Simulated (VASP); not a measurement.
# Al3C in VASP: notebook

Runs on Al3C. Level: PBE. Tasks: single point.

Everything below comes from runs of VASP 6.6.1. Logs are shortened: lines on timing, memory, paths and dates and some standing lists are left out, and cuts for length are marked.

## Step 1: The cell of the first run

The cell holds a slab with vacuum, 4 atoms: a = 2.857 Å, b = 2.857 Å, c = 20.101 Å, α = 90.00°, β = 90.00°, γ = 120.00°.

## Step 2: Single point, PBE

INCAR

```
SYSTEM = Al3C
PREC = Accurate
ENCUT = 520
EDIFF = 1E-6
ISMEAR = 0
SIGMA = 0.1
LREAL = .FALSE.
LASPH = .TRUE.
NELM = 120
ALGO = Normal
ISIF = 2
LWAVE = .FALSE.
LCHARG = .FALSE.
LDIPOL = .TRUE.
IDIPOL = 3
DIPOL = 0.5 0.5 0.359
GGA = PE
NBANDS = 14
GGA_COMPAT = .FALSE.
NELMDL = -8
```

KPOINTS

```
Automatic mesh
0
G
  9 9 1
  0 0 0
```

POSCAR

```
Al3C
1.0
    2.8567582919      0.0000000000      0.0000000000
   -1.4283791460      2.4740252533      0.0000000000
    0.0000000000      0.0000000000     20.1013781961
Al C
3 1
Direct
    0.6666666667      0.3333333334      0.1989913309
    0.3333333333      0.6666666666      0.3134471576
    0.0000000000      0.0000000000      0.4278999237
    0.0000000000      0.5000000000      0.4957102506
```

Potentials or basis: VASP PAW PBE potentials, release 64 (Al, C).

Launch:

```console
cat potpaw_PBE.64/Al/POTCAR potpaw_PBE.64/C/POTCAR > POTCAR
mpirun -np 1 vasp_std > vasp.out
```

OUTCAR:

```text
SYSTEM = Al3C
   PREC = Accurate
   ENCUT = 520
   EDIFF = 1E-6
   ISMEAR = 0
   LREAL = .FALSE.
   LASPH = .TRUE.
   NELM = 120
   ISIF = 2
   GGA = PE
   NELMDL = -8

 ion  position               nearest neighbor table
   1  0.667  0.333  0.199-   2 2.83   2 2.83   2 2.83
   2  0.333  0.667  0.313-   3 2.83   3 2.83   3 2.83   1 2.83   1 2.83   1 2.83
   3  0.000  0.000  0.428-   4 1.97   4 1.97   2 2.83   2 2.83   2 2.83
   4  0.000  0.500  0.496-   3 1.97   3 1.97

  LATTYP: Found a hexagonal cell.
 ALAT       =     2.8567582919
 C/A-ratio  =     7.0364294568

  Lattice vectors:

 A1 = (   2.8567582919,   0.0000000000,   0.0000000000)
 A2 = (  -1.4283791460,   2.4740252533,   0.0000000000)
 A3 = (   0.0000000000,   0.0000000000,  20.1013781961)

Analysis of symmetry for initial positions (statically):
=====================================================================
 Subroutine PRICEL returns:
 Original cell was already a primitive cell.

 Routine SETGRP: Setting up the symmetry group for a
 hexagonal supercell.

 Subroutine GETGRP returns: Found  2 space group operations
 (whereof  2 operations were pure point group operations)
 out of a pool of 24 trial point group operations.

The static configuration has the point symmetry C_1h.

Analysis of symmetry for dynamics (positions and initial velocities):
=====================================================================
 Subroutine PRICEL returns:
 Original cell was already a primitive cell.

 Routine SETGRP: Setting up the symmetry group for a
 hexagonal supercell.

 Subroutine GETGRP returns: Found  2 space group operations
 (whereof  2 operations were pure point group operations)
 out of a pool of 24 trial point group operations.

The dynamic configuration has the point symmetry C_1h.

 Subroutine INISYM returns: Found  2 space group operations
 (whereof  2 operations are pure point group operations),
 and found     1 'primitive' translations

----------------------------------------------------------------------------------------

                                     Primitive cell

  volume of cell :     142.0704

  direct lattice vectors                    reciprocal lattice vectors
     2.856758292  0.000000000  0.000000000     0.350047116  0.202099796  0.000000000
    -1.428379146  2.474025253  0.000000000     0.000000000  0.404199593  0.000000000
     0.000000000  0.000000000 20.101378196     0.000000000  0.000000000  0.049747833

  length of vectors
     2.856758292  2.856758292 20.101378196     0.404199593  0.404199593  0.049747833

  position of ions in fractional coordinates (direct lattice)
     0.666666667  0.333333333  0.198991331
     0.333333333  0.666666667  0.313447158
     0.000000000  0.000000000  0.427899924
     0.000000000  0.500000000  0.495710251

  ion indices of the primitive-cell ions
   primitive index   ion index
                 1           1
                 2           2
                 3           3
                 4           4

----------------------------------------------------------------------------------------

 KPOINTS: Automatic mesh

Automatic generation of k-mesh.
 Grid dimensions read from file:
 generate k-points for:    9    9    1

 Generating k-lattice:

  Cartesian coordinates                     Fractional coordinates (reciprocal lattice)
     0.038894124  0.022455533  0.000000000     0.111111111  0.000000000  0.000000000
     0.000000000  0.044911066  0.000000000     0.000000000  0.111111111  0.000000000
     0.000000000  0.000000000  0.049747833     0.000000000  0.000000000  1.000000000

  Length of vectors
     0.044911066  0.044911066  0.049747833

  Shift w.r.t. Gamma in fractional coordinates (k-lattice)
     0.000000000  0.000000000  0.000000000

 Subroutine IBZKPT returns following result:
 ===========================================

 Found     25 irreducible k-points:

 Following reciprocal coordinates:
            Coordinates               Weight
  0.000000  0.000000  0.000000      1.000000
  0.111111  0.000000  0.000000      2.000000
  0.000000  0.111111  0.000000      4.000000
  0.222222  0.000000  0.000000      2.000000
  0.000000  0.222222  0.000000      4.000000
  0.333333 -0.000000  0.000000      2.000000
[... 16 lines left out ...]
 -0.222222 -0.444444  0.000000      4.000000
  0.444444  0.333333  0.000000      4.000000
   k-points           NKPTS =     25   k-points in BZ     NKDIM =     25   number of bands    NBANDS=     14
   number of dos      NEDOS =    301   number of ions     NIONS =      4
   total plane-waves  NPLWV =  86400
   dimension x,y,z NGX =    24 NGY =   24 NGZ =  150
   dimension x,y,z NGXF=    48 NGYF=   48 NGZF=  300
   ions per type =               3   1
   NGX,Y,Z   is equivalent  to a cutoff of  13.97, 13.97, 12.41 a.u.
   NGXF,Y,Z  is equivalent  to a cutoff of  27.93, 27.93, 24.81 a.u.
 SYSTEM =  Al3C
   PREC   = accura    normal or accurate (medium, high low for compatibility)
   ISTART =      0    job   : 0-new  1-cont  2-samecut
   ICHARG =      2    charge: 1-file 2-atom 10-const
   ISPIN  =      1    spin polarized calculation?
   LNONCOLLINEAR =      F non collinear calculations
   LSORBIT =      F    spin-orbit coupling
   LASPH  =      T    aspherical Exc in radial PAW
   ENCUT  =  520.0 eV  38.22 Ry    6.18 a.u.   5.31  5.31 37.38*2*pi/ulx,y,z
   NELM   =    120;   NELMIN=  2; NELMDL= -8     # of ELM steps
   EDIFF  = 0.1E-05   stopping-criterion for ELM
   LREAL  =      F    real-space projection
   EDIFFG = 0.1E-04   stopping-criterion for IOM
   NSW    =      0    number of steps for IOM
   IBRION =     -1    ionic relax: 0-MD 1-quasi-New 2-CG
   NFREE  =      0    steps in history (QN), initial steepest desc. (CG)
   ISIF   =      2    stress and relaxation
   ISYM   =      2    0-nonsym 1-usesym 2-fastsym
   POTIM  = 0.5000    time-step for ionic-motion
   TEBEG  =    0.0;   TEEND  =   0.0 temperature during run
   PSTRESS=    0.0 pullay stress
   NELECT =      13.0000    total number of electrons
   NUPDOWN=      -1.0000    fix difference up-down
   EMIN   =  10.00;   EMAX   =-10.00  energy-range for DOS
   EFERMI =   0.00;   METHOD = LEGACY
   ISMEAR =     0;   SIGMA  =   0.10  broadening in eV -4-tet -1-fermi 0-gaus
   EFERMI_NEDOS =   21; number of points for ismear=-14 and -15
   IALGO  =     38    algorithm
   IMIX   =      4    mixing-type and parameters
     AMIX     =   0.40;   BMIX     =  1.00
     AMIX_MAG =   1.60;   BMIX_MAG =  1.00
  volume/ion in A,a.u.               =      35.52       239.68
  Fermi-wavevector in a.u.,A,eV,Ry     =   0.737714  1.394078  7.404593  0.544222
  Thomas-Fermi vector in A             =   1.831462
   LORBIT       =      0    0 simple, 1 ext, 2 COOP (PROOUT), +10 PAW based schemes
   GGA     = PE    functional components
   LHFCALC =     F    Hartree Fock is set to
   AEXX    =    0.0000 exact exchange contribution
   IVDW    =     0    specifies the selected vdW correction
   LEPSILON=     F    determine dielectric tensor
   LRPA    =     F    only Hartree local field effects (RPA)
 non-spin polarized calculation
 Gauss-broadening in eV      SIGMA  =   0.10
  energy-cutoff  :      520.00
  volume of cell :      142.07
 maximum number of plane-waves:      3849
 NGX is ok and might be reduce to    24

 number of electron      13.0000000 magnetization

 dipolmoment           0.000000      0.000000      0.118903 electrons x Angstroem

 Free energy of the ion-electron system (eV)
  ---------------------------------------------------
  ext. energy  EPLUGINS =         0.00000000
  ---------------------------------------------------
  free energy    TOTEN  =       -15.79959748 eV

  energy without entropy =      -15.78070645  energy(sigma->0) =      -15.79015196

 E-fermi :  -0.3042     XC(G=0):  -4.9770

 val. band max:       -0.3389522541   @ k =   0.3333  -0.0000   0.0000
 cond. band min:      -0.2868536087   @ k =   0.2222   0.2222   0.0000
 fundamental gap:      0.0520986454
 Fermi energy:        -0.3042118682

 k-point     1 :       0.0000    0.0000    0.0000
  band No.  band energies     occupation
      1     -13.0100      2.00000
      2     -10.6763      2.00000
      3      -8.3898      2.00000
      4      -5.3316      2.00000
      5      -2.5518      2.00000
      6       0.4600      0.00000
      7       1.4687      0.00000
      8       2.6218      0.00000
      9       3.1684      0.00000
     10       4.7199      0.00000
     11       6.1337      0.00000
     12       6.9965      0.00000
     13       8.1188      0.00000
     14       9.0892      0.00000

 k-point     2 :       0.1111    0.0000    0.0000
  band No.  band energies     occupation
      1     -12.7706      2.00000
      2     -10.3862      2.00000
      3      -8.1097      2.00000
      4      -5.0626      2.00000
      5      -2.3184      2.00000
      6       0.5985      0.00000
      7       1.2753      0.00000
      8       1.6714      0.00000
      9       3.4782      0.00000
     10       4.9928      0.00000
     11       6.4109      0.00000
     12       6.9891      0.00000
     13       7.5176      0.00000
     14       8.2916      0.00000
[... 343 lines left out ...]
      1      -9.5044      2.00000
      2      -5.3990      2.00000
      3      -4.5786      2.00000
      4      -3.1137      2.00000
      5      -2.7982      2.00000
      6      -1.9311      2.00000
      7      -1.2228      2.00000
      8      -0.3526      1.50658
      9       0.3646      0.00000
     10       1.1021      0.00000
     11       2.1276      0.00000
     12       3.1085      0.00000
     13       4.6448      0.00000
     14       5.5276      0.00000

 k-point    24 :       0.4444    0.3333    0.0000
  band No.  band energies     occupation
      1      -9.5245      2.00000
      2      -5.3912      2.00000
      3      -4.4883      2.00000
      4      -3.2167      2.00000
      5      -2.7022      2.00000
      6      -1.9699      2.00000
      7      -1.1546      2.00000
      8      -0.3938      1.79489
      9       0.3131      0.00000
     10       1.0235      0.00000
     11       2.2275      0.00000
     12       3.0191      0.00000
     13       4.7767      0.00000
     14       5.2907      0.00000

 [... further k-points ...]

------------------------ aborting loop because EDIFF is reached ----------------------------------------

 vacuum level on the upper side and lower side of the slab       (xc-potential included)         1.450        -1.536

  FORCE on cell =-STRESS in cart. coord.  units (eV):
  Direction    XX          YY          ZZ          XY          YZ          ZX
  --------------------------------------------------------------------------------------
  -------------------------------------------------------------------------------------
  Total       -0.7544610      0.8572231      0.9669595     -1.3957594     -0.0693606     -0.1201358
  in kB       -8.5083222      9.6672060     10.9047420    -15.7404692     -0.7822034     -1.3548136
  external PRESSURE =       4.0212086 kB  Pullay stress =       0.0000000 kB

 VOLUME and BASIS-vectors are now :
 -----------------------------------------------------------------------------
  energy-cutoff  :      520.00
  volume of cell :      142.07
      direct lattice vectors                 reciprocal lattice vectors
     2.856758292  0.000000000  0.000000000     0.350047116  0.202099796  0.000000000
    -1.428379146  2.474025253  0.000000000     0.000000000  0.404199593  0.000000000
     0.000000000  0.000000000 20.101378196     0.000000000  0.000000000  0.049747833

 POSITION                                       TOTAL-FORCE (eV/Angst)
 -----------------------------------------------------------------------------------
      1.42838      0.82468      4.00000         0.017203      0.009932     -0.211052
     -0.00000      1.64935      6.30072         0.012488      0.007210      0.011894
      0.00000      0.00000      8.60138        -0.020556     -0.011868      0.183393
     -0.71419      1.23701      9.96446        -0.009136     -0.005274      0.015765
 -----------------------------------------------------------------------------------
    total drift:                                0.000058      0.000033     -0.000011

  FREE ENERGIE OF THE ION-ELECTRON SYSTEM (eV)
  ---------------------------------------------------
  free  energy   TOTEN  =       -15.7995974782 eV

  energy  without entropy=      -15.7807064455  energy(sigma->0) =      -15.79015196

 vacuum level on the upper side and lower side of the slab         6.613         3.536
```

Wall time 74 s (1 thread of Intel Xeon 8481C, shared host); peak memory 0.29 GiB.

Results:

* Free energy: -15.7996 eV
* Largest force: 0.212 eV/Å
* Band gap on the k mesh: zero (an odd number of electrons rules out a gap without spin polarisation)

Forces on the atoms (eV/Å):
```
Al   0.017  0.010 -0.211
Al   0.012  0.007  0.012
Al  -0.021 -0.012  0.183
C   -0.009 -0.005  0.016
```

## Step 3: Single point, PBE

INCAR

```
ALGO = Normal ; DIPOL = 0.5 0.5 0.364
EDIFF = 1E-6 ; ENCUT = 520
GGA = PE ; GGA_COMPAT = False
IDIPOL = 3 ; ISIF = 2
ISMEAR = 0 ; LASPH = True
LCHARG = False ; LDIPOL = True
LREAL = False ; LWAVE = False
NBANDS = 14 ; NELM = 120
NELMDL = -8 ; PREC = Accurate
SIGMA = 0.1
```

KPOINTS

```
k-points
0
Gamma
  9 9 1
```

POSCAR

```
Al3C
1.0
    2.8567582919      0.0000000000      0.0000000000
   -1.4283791460      2.4740252533      0.0000000000
    0.0000000000      0.0000000000     20.1013781961
Al C
3 1
Direct
    0.6666666666      0.3333333333      0.1989913309
    0.3333333334      0.6666666667      0.3134471576
    0.0000000000      0.0000000000      0.4278999237
    0.1666666667      0.3333333333      0.5156803416
```

Potentials or basis: VASP PAW PBE potentials, release 64 (Al, C).

Launch:

```console
cat potpaw_PBE.64/Al/POTCAR potpaw_PBE.64/C/POTCAR > POTCAR
mpirun -np 1 vasp_std > vasp.out
```

It took 2.4 min on 1 thread of Intel Xeon 8481C, shared host; peak memory 0.28 GiB.

It converged, with:

- Free energy: -15.0645 eV
- Largest force: 1.080 eV/Å
- Band gap on the k mesh: zero (an odd number of electrons rules out a gap without spin polarisation)

Forces in eV/Å, atoms in the order of the input:
```
Al   0.000 -0.012 -0.127
Al   0.000  0.105  0.173
Al   0.000 -1.079 -0.055
C    0.000  0.986  0.009
```

Levels at points of the mesh, in eV from the Fermi level:
```
           k point  band 5  band 6  band 7  band 8  band 9  band 10
(0.00, 0.00, 0.00)   -2.65    0.07    2.74    3.08    3.17     4.56
```

The gap in the log of VASP goes by the Fermi energy; the results here count the filled bands.